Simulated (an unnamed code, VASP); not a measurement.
## Ge: VASP beside the unnamed code

```
Ge
1.0
     4.02269    0.00000    0.00000
    -2.01134    3.48375    0.00000
     0.00000    0.00000   18.86852
Ge
4
Direct
  0.33333 0.66667 0.27476
  0.66667 0.33333 0.23849
  0.88889 0.22222 0.53626
  0.22222 0.88889 0.50000
```

Alike in both runs: task single point; functional PBE; dispersion D3(BJ); k mesh 9 × 9 × 1; occupations gaussian, width 0.1 eV; no spin polarisation.

|  | VASP | unnamed code |
| --- | --- | --- |
| version | VASP 6.6.1 | unnamed code |
| potentials or method | VASP PAW PBE potentials, release 64 (Ge_d) | scalar-relativistic, plane waves, PAW |
| plane-wave cutoff (eV) | 520 | 420 |
| valence electrons in the cell | 56 | 56 |

```tsv
	VASP	unnamed code	unnamed code less VASP
gap on the k mesh at the Fermi level (eV)	0.12	0.12	0.000
least direct gap on the mesh (eV)	0.12	0.12	0.000
rms of the force components (eV/Å)	0.054	0.054	+0.0003
```

Atom by atom the forces differ by 0.001 eV/Å (rms over components).

Time and hardware:

|  | VASP | unnamed code |
| --- | --- | --- |
| wall time | not given | 13 s |
| run on | 1 core | 1 thread |
| processor | Intel Xeon 6975P-C (Granite Rapids) | Intel Xeon 6975P-C (Granite Rapids) |
| launch command | `mpirun -np 1 vasp_std > vasp.out` | `dft run input.yaml --threads 1 --pin off --max-ram 3072MiB --backend cpu --events-out ev --progress --plain --runs-dir out` |

Each time is that of a single run on a shared host, so it is rough. A time includes anything else that the run computed. The unnamed code was a development build.
